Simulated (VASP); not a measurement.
# Fe2Ru (Fm-3m) in VASP: notebook

Runs on Fe2Ru. Level: PBE. Tasks: single point, relaxation of cell and atoms.

Program: VASP 6.6.1. These are calculated values, not measurements. Logs are shortened: lines on timing, memory, paths and dates and some standing lists are left out, and cuts for length are marked.

## Step 1: The cell of the first run

The structure is cubic, space group Fm-3m (No. 225). The conventional cell has a = 5.496 Å, b = 5.496 Å, c = 5.496 Å, α = 90.00°, β = 90.00°, γ = 90.00°. Within 3.1 Å of Fe (site symmetry -43m) lie 4 Ru at 2.38 Å and 6 Fe at 2.75 Å. Ru (site symmetry m-3m) has 8 Fe at 2.38 Å within 3.1 Å.

## Step 2: Single point, PBE

Input file INCAR:

```
PREC = Accurate
ENCUT = 520
EDIFF = 1E-7
ISMEAR = 0
SIGMA = 0.1
LREAL = False
LASPH = True
NELM = 100
ALGO = Normal
ISIF = 2
LWAVE = False
LCHARG = False
GGA = PE
NBANDS = 22
```

Input file KPOINTS:

```
regular mesh
0
Gamma
  6 6 6
```

Input file POSCAR:

```
Fe2Ru
1.0
    0.0000000000      2.7478122200      2.7478122200
    2.7478122200      0.0000000000      2.7478122200
    2.7478122200      2.7478122200      0.0000000000
Fe Ru
2 1
Direct
    0.2500000000      0.2500000000      0.2500000000
    0.7500000000      0.7500000000      0.7500000000
    0.0000000000      0.0000000000      0.0000000000
```

Potentials or basis: VASP PAW PBE potentials, release 64 (Fe, Ru_pv).

Run with:

```
> cat potpaw_PBE.64/Fe/POTCAR potpaw_PBE.64/Ru_pv/POTCAR > POTCAR
> mpirun -np 1 vasp_std > vasp.out
```

OUTCAR:

```text
PREC = Accurate
   ENCUT = 520
   EDIFF = 1E-7
   ISMEAR = 0
   LREAL = False
   LASPH = True
   NELM = 100
   ISIF = 2
   GGA = PE

 ion  position               nearest neighbor table
   1  0.250  0.250  0.250-   3 2.38   3 2.38   3 2.38   3 2.38   2 2.75   2 2.75   2 2.75   2 2.75
                             2 2.75   2 2.75
   2  0.750  0.750  0.750-   3 2.38   3 2.38   3 2.38   3 2.38   1 2.75   1 2.75   1 2.75   1 2.75
                             1 2.75   1 2.75
   3  0.000  0.000  0.000-   2 2.38   2 2.38   2 2.38   1 2.38   2 2.38   1 2.38   1 2.38   1 2.38

  LATTYP: Found a face centered cubic cell.
 ALAT       =     5.4956244400

  Lattice vectors:

 A1 = (   0.0000000000,   2.7478122200,   2.7478122200)
 A2 = (   2.7478122200,   0.0000000000,   2.7478122200)
 A3 = (   2.7478122200,   2.7478122200,   0.0000000000)

Analysis of symmetry for initial positions (statically):
=====================================================================
 Subroutine PRICEL returns:
 Original cell was already a primitive cell.

 Routine SETGRP: Setting up the symmetry group for a
 face centered cubic supercell.

 Subroutine GETGRP returns: Found 48 space group operations
 (whereof 48 operations were pure point group operations)
 out of a pool of 48 trial point group operations.

The static configuration has the point symmetry O_h .

Analysis of symmetry for dynamics (positions and initial velocities):
=====================================================================
 Subroutine PRICEL returns:
 Original cell was already a primitive cell.

 Routine SETGRP: Setting up the symmetry group for a
 face centered cubic supercell.

 Subroutine GETGRP returns: Found 48 space group operations
 (whereof 48 operations were pure point group operations)
 out of a pool of 48 trial point group operations.

The dynamic configuration has the point symmetry O_h .

 Subroutine INISYM returns: Found 48 space group operations
 (whereof 48 operations are pure point group operations),
 and found     1 'primitive' translations

----------------------------------------------------------------------------------------

                                     Primitive cell

  volume of cell :      41.4946

  direct lattice vectors                    reciprocal lattice vectors
     0.000000000  2.747812220  2.747812220    -0.181962944  0.181962944  0.181962944
     2.747812220  0.000000000  2.747812220     0.181962944 -0.181962944  0.181962944
     2.747812220  2.747812220  0.000000000     0.181962944  0.181962944 -0.181962944

  length of vectors
     3.885993308  3.885993308  3.885993308     0.315169063  0.315169063  0.315169063

  position of ions in fractional coordinates (direct lattice)
     0.250000000  0.250000000  0.250000000
     0.750000000  0.750000000  0.750000000
     0.000000000  0.000000000  0.000000000

  ion indices of the primitive-cell ions
   primitive index   ion index
                 1           1
                 2           2
                 3           3

----------------------------------------------------------------------------------------

 KPOINTS: regular mesh

Automatic generation of k-mesh.
 Grid dimensions read from file:
 generate k-points for:    6    6    6

 Generating k-lattice:

  Cartesian coordinates                     Fractional coordinates (reciprocal lattice)
    -0.030327157  0.030327157  0.030327157     0.166666667  0.000000000  0.000000000
     0.030327157 -0.030327157  0.030327157     0.000000000  0.166666667  0.000000000
     0.030327157  0.030327157 -0.030327157     0.000000000  0.000000000  0.166666667

  Length of vectors
     0.052528177  0.052528177  0.052528177

  Shift w.r.t. Gamma in fractional coordinates (k-lattice)
     0.000000000  0.000000000  0.000000000

 Subroutine IBZKPT returns following result:
 ===========================================

 Found     16 irreducible k-points:

 Following reciprocal coordinates:
            Coordinates               Weight
  0.000000  0.000000  0.000000      1.000000
  0.166667  0.000000  0.000000      8.000000
  0.333333  0.000000  0.000000      8.000000
  0.500000  0.000000  0.000000      4.000000
  0.166667  0.166667  0.000000      6.000000
  0.333333  0.166667  0.000000     24.000000
[... 8 lines left out ...]
 -0.333333  0.333333  0.166667     24.000000
 -0.333333  0.500000  0.166667     12.000000
   k-points           NKPTS =     16   k-points in BZ     NKDIM =     16   number of bands    NBANDS=     22
   number of dos      NEDOS =    301   number of ions     NIONS =      3
   total plane-waves  NPLWV =  27000
   dimension x,y,z NGX =    30 NGY =   30 NGZ =   30
   dimension x,y,z NGXF=    60 NGYF=   60 NGZF=   60
   ions per type =               2   1
   NGX,Y,Z   is equivalent  to a cutoff of  12.83, 12.83, 12.83 a.u.
   NGXF,Y,Z  is equivalent  to a cutoff of  25.67, 25.67, 25.67 a.u.
 SYSTEM =  unknown system
[... 133 lines left out ...]
[... 14 lines left out ...]
     21      13.5233      0.00000
     22      14.5259      0.00000

 k-point     7 :       0.5000    0.1667    0.0000
  band No.  band energies     occupation
      1     -36.4715      2.00000
      2     -36.4630      2.00000
      3     -36.4608      2.00000
      4       2.1307      2.00000
      5       2.5835      2.00000
      6       2.8198      2.00000
[... 14 lines left out ...]
     21      13.0787      0.00000
     22      13.3857      0.00000

 k-point     8 :      -0.3333    0.1667    0.0000
  band No.  band energies     occupation
      1     -36.4703      2.00000
      2     -36.4634      2.00000
      3     -36.4608      2.00000
      4       1.8043      2.00000
      5       2.8176      2.00000
      6       2.9439      2.00000
[... 14 lines left out ...]
     21      12.5340      0.00000
     22      14.6578      0.00000

 k-point     9 :      -0.1667    0.1667    0.0000
  band No.  band energies     occupation
      1     -36.4671      2.00000
      2     -36.4621      2.00000
      3     -36.4611      2.00000
      4       0.7235      2.00000
      5       2.8036      2.00000
      6       2.8353      2.00000
[... 14 lines left out ...]
     21      13.2247      0.00000
     22      16.7832      0.00000

 k-point    10 :       0.3333    0.3333    0.0000
  band No.  band energies     occupation
      1     -36.4727      2.00000
      2     -36.4609      2.00000
      3     -36.4609      2.00000
      4       1.8134      2.00000
      5       2.3097      2.00000
      6       2.4055      2.00000
[... 14 lines left out ...]
     21      11.6103      0.00000
     22      12.0234      0.00000

 k-point    11 :       0.5000    0.3333    0.0000
  band No.  band energies     occupation
      1     -36.4737      2.00000
      2     -36.4625      2.00000
      3     -36.4607      2.00000
      4       2.1125      2.00000
      5       2.2725      2.00000
      6       2.7207      2.00000
[... 14 lines left out ...]
     21      10.4867      0.00000
     22      10.9635      0.00000

 k-point    12 :      -0.3333    0.3333    0.0000
  band No.  band energies     occupation
      1     -36.4696      2.00000
      2     -36.4667      2.00000
      3     -36.4607      2.00000
      4       2.0767      2.00000
      5       2.6055      2.00000
      6       2.7426      2.00000
[... 14 lines left out ...]
     21       9.8630      0.00000
     22      12.3399      0.00000

 k-point    13 :       0.5000    0.5000    0.0000
  band No.  band energies     occupation
      1     -36.4764      2.00000
      2     -36.4607      2.00000
      3     -36.4607      2.00000
      4       1.9554      2.00000
      5       2.1032      2.00000
      6       3.3464      2.00000
[... 14 lines left out ...]
     21       9.4610      0.00000
     22       9.4610      0.00000

 k-point    14 :       0.5000    0.3333    0.1667
  band No.  band energies     occupation
      1     -36.4707      2.00000
      2     -36.4638      2.00000
      3     -36.4608      2.00000
      4       1.9743      2.00000
      5       2.4559      2.00000
      6       2.6219      2.00000
[... 14 lines left out ...]
     21      10.9650      0.00000
     22      12.6523      0.00000

 k-point    15 :      -0.3333    0.3333    0.1667
  band No.  band energies     occupation
      1     -36.4696      2.00000
      2     -36.4666      2.00000
      3     -36.4607      2.00000
      4       2.2935      2.00000
      5       2.3598      2.00000
      6       2.6174      2.00000
[... 14 lines left out ...]
     21      10.8960      0.00000
     22      11.3943      0.00000

 k-point    16 :      -0.3333    0.5000    0.1667
  band No.  band energies     occupation
      1     -36.4725      2.00000
      2     -36.4646      2.00000
      3     -36.4607      2.00000
      4       2.1088      2.00000
      5       2.3414      2.00000
      6       2.5977      2.00000
[... 14 lines left out ...]
     21       9.2421      0.00000
     22       9.5196      0.00000

------------------------ aborting loop because EDIFF is reached ----------------------------------------

  FORCE on cell =-STRESS in cart. coord.  units (eV):
  Direction    XX          YY          ZZ          XY          YZ          ZX
  --------------------------------------------------------------------------------------
  -------------------------------------------------------------------------------------
  Total       -0.0365214     -0.0365214     -0.0365214     -0.0000000     -0.0000000      0.0000000
  in kB       -1.4101558     -1.4101558     -1.4101558     -0.0000000     -0.0000000      0.0000000
  external PRESSURE =      -1.4101558 kB  Pullay stress =       0.0000000 kB

 VOLUME and BASIS-vectors are now :
 -----------------------------------------------------------------------------
  energy-cutoff  :      520.00
  volume of cell :       41.49
      direct lattice vectors                 reciprocal lattice vectors
     0.000000000  2.747812220  2.747812220    -0.181962944  0.181962944  0.181962944
     2.747812220  0.000000000  2.747812220     0.181962944 -0.181962944  0.181962944
     2.747812220  2.747812220  0.000000000     0.181962944  0.181962944 -0.181962944

 POSITION                                       TOTAL-FORCE (eV/Angst)
 -----------------------------------------------------------------------------------
      1.37391      1.37391      1.37391         0.000000     -0.000000      0.000000
      4.12172      4.12172      4.12172        -0.000000      0.000000     -0.000000
      0.00000      0.00000      0.00000         0.000000     -0.000000     -0.000000
 -----------------------------------------------------------------------------------
    total drift:                                0.000000     -0.000000      0.000000

  FREE ENERGIE OF THE ION-ELECTRON SYSTEM (eV)
  ---------------------------------------------------
  free  energy   TOTEN  =       -23.3083142265 eV

  energy  without entropy=      -23.2860127883  energy(sigma->0) =      -23.29716351
```

It took 35 s on 1 thread of Oxide Virtual Turin-like, shared host; peak memory 0.14 GiB.

What came out:

```
Free energy            : -23.3083 eV
Pressure               : -0.1 GPa
Band gap on the k mesh : zero (bands 15 and 16 overlap by 0.40 eV)
```

Levels at points of the mesh, in eV from the Fermi level:
| k point | band 12 | band 13 | band 14 | band 15 | band 16 | band 17 | band 18 | band 19 |
| --- | --- | --- | --- | --- | --- | --- | --- | --- |
| (0.00, 0.00, 0.00) | -2.25 | 0.30 | 0.30 | 0.30 | 0.41 | 0.41 | 0.56 | 0.56 |
| (0.50, 0.00, 0.00) | -1.60 | -1.01 | -1.01 | -0.62 | 0.28 | 0.28 | 0.95 | 0.95 |
| (0.50, 0.50, 0.00) | -1.00 | -1.00 | -0.25 | 0.10 | 0.36 | 1.21 | 1.21 | 1.83 |

Caveat: the run has no spin polarisation. Spin polarisation is off, so any magnetic state and its effect on volume and gap are missing.

## Step 3: Relaxation of cell and atoms, PBE

This run uses another cell than the first one, of 11.34 Å³/atom.

Input file INCAR:

```
ALGO = Normal ; EDIFF = 1E-6
EDIFFG = -0.04 ; ENCUT = 600
GGA = PE ; IBRION = 2
ISIF = 3 ; ISMEAR = 0
LASPH = T ; LCHARG = F
LREAL = F ; LWAVE = F
NELM = 60 ; NSW = 90
PREC = Accurate ; SIGMA = 0.1
```

Input file KPOINTS:

```
k-points
0
Gamma
  6 6 6
```

Input file POSCAR:

```
Fe2Ru
1.0
    0.0000000000      2.5714526119      2.5714526119
    2.5714526119      0.0000000000      2.5714526119
    2.5714526119      2.5714526119      0.0000000000
Fe Ru
2 1
Direct
    0.2500000000      0.2500000000      0.2500000000
    0.7500000000      0.7500000000      0.7500000000
    0.0000000000      0.0000000000      0.0000000000
```

Potentials or basis: VASP PAW PBE potentials, release 64 (Fe, Ru_pv).

Run with:

```
> cat potpaw_PBE.64/Fe/POTCAR potpaw_PBE.64/Ru_pv/POTCAR > POTCAR
> mpirun -np 1 vasp_std > vasp.out
```

Wall time 84 s (1 thread of Oxide Virtual Turin-like, shared host); peak memory 0.14 GiB.

The run converged. Its results:

| Property | Result |
| --- | --- |
| Free energy | -23.3036 eV |
| Relaxed volume | 13.82 Å³/atom |
| Relaxed cell | a = 3.885 Å, b = 3.885 Å, c = 3.885 Å, α = 60.00°, β = 60.00°, γ = 60.00° |
| Space group after relaxing (to 0.1 Å) | Fm-3m (No. 225) |
| Pressure after relaxing | 0.0 GPa |
| Band gap on the k mesh | zero (bands 15 and 16 overlap by 0.40 eV) |

Final structure:
```cif
data_structure
_symmetry_space_group_name_H-M 'P 1'
_symmetry_Int_Tables_number 1
_cell_length_a 3.8850
_cell_length_b 3.8850
_cell_length_c 3.8850
_cell_angle_alpha 60.000
_cell_angle_beta 60.000
_cell_angle_gamma 60.000
_cell_volume 41.46
loop_
_atom_site_label
_atom_site_type_symbol
_atom_site_fract_x
_atom_site_fract_y
_atom_site_fract_z
_atom_site_occupancy
Fe1 Fe 0.25000 0.25000 0.25000 1
Fe2 Fe 0.75000 0.75000 0.75000 1
Ru1 Ru 0.00000 0.00000 0.00000 1
```

Levels at points of the mesh, in eV from the Fermi level:
| k point | band 13 | band 14 | band 15 | band 16 | band 17 | band 18 |
| --- | --- | --- | --- | --- | --- | --- |
| (0.00, 0.00, 0.00) | 0.30 | 0.30 | 0.30 | 0.41 | 0.41 | 0.56 |
| (0.50, 0.00, 0.00) | -1.01 | -1.01 | -0.62 | 0.28 | 0.28 | 0.95 |
| (0.50, 0.50, 0.00) | -1.00 | -0.25 | 0.10 | 0.36 | 1.21 | 1.21 |

Caveat: the volume moved by over 15 % at a fixed basis, so the end points are rough; the run has no spin polarisation. Spin polarisation is off, so any magnetic state and its effect on volume and gap are missing.

## Step 4: Single point, PBE, collinear spin, ferromagnetic start

This run uses another cell than the first one, of 11.34 Å³/atom.

Input file INCAR:

```
ALGO = Normal ; EDIFF = 1E-6
ENCUT = 520 ; GGA = PE
ISIF = 2 ; ISMEAR = 0
ISPIN = 2 ; LASPH = T
LCHARG = F ; LMAXMIX = 4
LORBIT = 11 ; LREAL = F
LWAVE = F ; MAGMOM = 4 4 0
NBANDS = 26 ; NELM = 150
PREC = Accurate ; SIGMA = 0.1
```

KPOINTS is that of step 3.

POSCAR is that of step 3.

Run with:

```
> cat potpaw_PBE.64/Fe/POTCAR potpaw_PBE.64/Ru_pv/POTCAR > POTCAR
> mpirun -np 1 vasp_std > vasp.out
```

Wall time 31 s (1 thread of Oxide Virtual Turin-like, shared host); peak memory 0.15 GiB.

The run converged. Its results:

```yaml
Free_energy: -22.0162 eV
Pressure: 66.7 GPa
Band_gap_on_the_k_mesh: zero (filled and empty bands overlap)
Net_moment: 0.00 μB per cell
Valence_electrons_inside_the_program's_atomic_spheres: Fe 7.84; Ru 13.26
```

Levels at points of the mesh, in eV from the Fermi level:
Spin up:
```csv
k point,band 13,band 14,band 15,band 16,band 17,band 18
"(0.00, 0.00, 0.00)",0.40,0.40,0.40,0.59,0.59,0.79
"(0.50, 0.00, 0.00)",-1.32,-1.32,-0.66,0.41,0.41,1.28
"(0.50, 0.50, 0.00)",-1.33,-0.34,0.19,0.52,1.64,1.64
```
Spin down:
```tsv
k point	band 12	band 13	band 14	band 15	band 16	band 17	band 18	band 19
(0.00, 0.00, 0.00)	-2.89	0.40	0.40	0.40	0.59	0.59	0.79	0.79
(0.50, 0.00, 0.00)	-2.07	-1.32	-1.32	-0.66	0.41	0.41	1.28	1.28
(0.50, 0.50, 0.00)	-1.33	-1.33	-0.34	0.19	0.52	1.64	1.64	2.45
```

Caveat: the cell stands under pressure; an empty level that is flat over the whole mesh can mark a ghost state of the potentials, or a narrow d or f band; the moments typed at the start vanished in this run.

## Step 5: Single point, PBE

Input file INCAR:

```
PREC = Accurate
ENCUT = 520
EDIFF = 1E-7
ISMEAR = 0
SIGMA = 0.1
LREAL = F
LASPH = T
NELM = 60
ALGO = Fast
ISIF = 2
LWAVE = F
LCHARG = F
GGA = PE
NBANDS = 22
```

Input file KPOINTS:

```
regular mesh
0
Gamma
  14 14 14
```

Input file POSCAR:

```
Fe2Ru
1.0
    0.0000000000      2.7478122200      2.7478122200
    2.7478122200      0.0000000000      2.7478122200
    2.7478122200      2.7478122200      0.0000000000
Fe Ru
2 1
Direct
    0.2500000000      0.2500000000      0.2500000000
    0.7500000000      0.7500000000      0.7500000000
    0.0000000000      0.0000000000      0.0000000000
```

Run with:

```
> cat potpaw_PBE.64/Fe/POTCAR potpaw_PBE.64/Ru_pv/POTCAR > POTCAR
> mpirun -np 1 vasp_std > vasp.out
```

It took 100 s on 1 thread of Oxide Virtual Turin-like, shared host; peak memory 0.2 GiB.

The run converged. Its results:

| Item | Value |
| --- | --- |
| Free energy | -23.3299 eV |
| Pressure | -0.2 GPa |
| Band gap on the k mesh | zero (bands 15 and 16 overlap by 0.54 eV) |

Levels at points of the mesh, in eV from the Fermi level:
```csv
k point,band 12,band 13,band 14,band 15,band 16,band 17,band 18,band 19
"(0.00, 0.00, 0.00)",-2.25,0.29,0.29,0.29,0.40,0.40,0.56,0.56
"(0.50, 0.00, 0.00)",-1.61,-1.02,-1.02,-0.63,0.27,0.27,0.94,0.94
"(0.50, 0.50, 0.00)",-1.01,-1.01,-0.26,0.09,0.35,1.20,1.20,1.82
```

Caveat: the run has no spin polarisation.

## Step 6: Relaxation of cell and atoms, PBE

Input file INCAR:

```
SYSTEM = Fe2Ru
  PREC = Accurate
  ENCUT = 600
  EDIFF = 1E-6
  ISMEAR = 0
  SIGMA = 0.1
  LREAL = .FALSE.
  LASPH = .TRUE.
  NELM = 80
  ALGO = Normal
  ISIF = 3
  LWAVE = .FALSE.
  LCHARG = .FALSE.
  GGA = PE
  IBRION = 2
  NSW = 100
  EDIFFG = -0.01
```

Input file KPOINTS:

```
regular mesh
0
G
  14 14 14
  0 0 0
```

POSCAR is that of step 5.

Potentials or basis: VASP PAW PBE potentials, release 64 (Fe, Ru_pv).

Run with:

```
> cat potpaw_PBE.64/Fe/POTCAR potpaw_PBE.64/Ru_pv/POTCAR > POTCAR
> mpirun -np 1 vasp_std > vasp.out
```

Run time: 4.4 min. Hardware: 1 thread of Oxide Virtual Turin-like, shared host; peak memory 0.22 GiB.

It converged, with:

```yaml
Free_energy: -23.3290 eV
Relaxed_volume: 13.81 Å³/atom
Relaxed_cell: a = 3.884 Å, b = 3.884 Å, c = 3.884 Å, α = 60.00°, β = 60.00°, γ = 60.00°
Space_group_after_relaxing_to_0.1_Å: Fm-3m (No. 225)
Energy_gained_by_relaxing: 0.0 meV/atom
Ionic_steps: 3
Pressure_after_relaxing: 0.1 GPa
Band_gap_on_the_k_mesh: zero (bands 15 and 16 overlap by 0.54 eV)
```

Final structure:
```
CELL_PARAMETERS angstrom
0.00000 2.74632 2.74632
2.74632 0.00000 2.74632
2.74632 2.74632 0.00000
ATOMIC_POSITIONS crystal
Fe 0.25000 0.25000 0.25000
Fe 0.75000 0.75000 0.75000
Ru 0.00000 0.00000 0.00000
```

Levels at points of the mesh, in eV from the Fermi level:
```csv
k point,band 11,band 12,band 13,band 14,band 15,band 16,band 17,band 18,band 19
"(0.00, 0.00, 0.00)",-2.26,-2.26,0.29,0.29,0.29,0.40,0.40,0.56,0.56
"(0.50, 0.00, 0.00)",-1.61,-1.61,-1.02,-1.02,-0.63,0.27,0.27,0.94,0.94
"(0.50, 0.50, 0.00)",-1.93,-1.01,-1.01,-0.26,0.09,0.36,1.20,1.20,1.83
```

Caveat: the run has no spin polarisation. Spin polarisation is off, so any magnetic state and its effect on volume and gap are missing.

## Step 7: The runs side by side

| task | cell | k mesh | cutoff (eV) | gap on the mesh (eV) | pressure (GPa) | relaxed volume (Å³/atom) |
| --- | --- | --- | --- | --- | --- | --- |
| single point | a = 3.886 Å, angles 60.0°, 3 atoms | 6 × 6 × 6 | 520 | none | -0.1 | - |
| relaxation of cell and atoms | relaxed from a = 3.637 Å, angles 60.0°, 3 atoms | 6 × 6 × 6 | 600 | none | 0.0 | 13.82 |
| single point | a = 3.886 Å, angles 60.0°, 3 atoms | 14 × 14 × 14 | 520 | none | -0.2 | - |
| relaxation of cell and atoms | relaxed from a = 3.886 Å, angles 60.0°, 3 atoms | 14 × 14 × 14 | 600 | none | 0.1 | 13.81 |

Alike in all rows: level PBE; potentials or basis VASP PAW PBE potentials, release 64 (Fe, Ru_pv); no spin polarisation; smearing gaussian 0.1 eV.

Caveats: the run has no spin polarisation; the volume moved by over 15 % at a fixed basis, so the end points are rough (at least some runs).

Absolute energies hang on the potentials; compare differences alone.
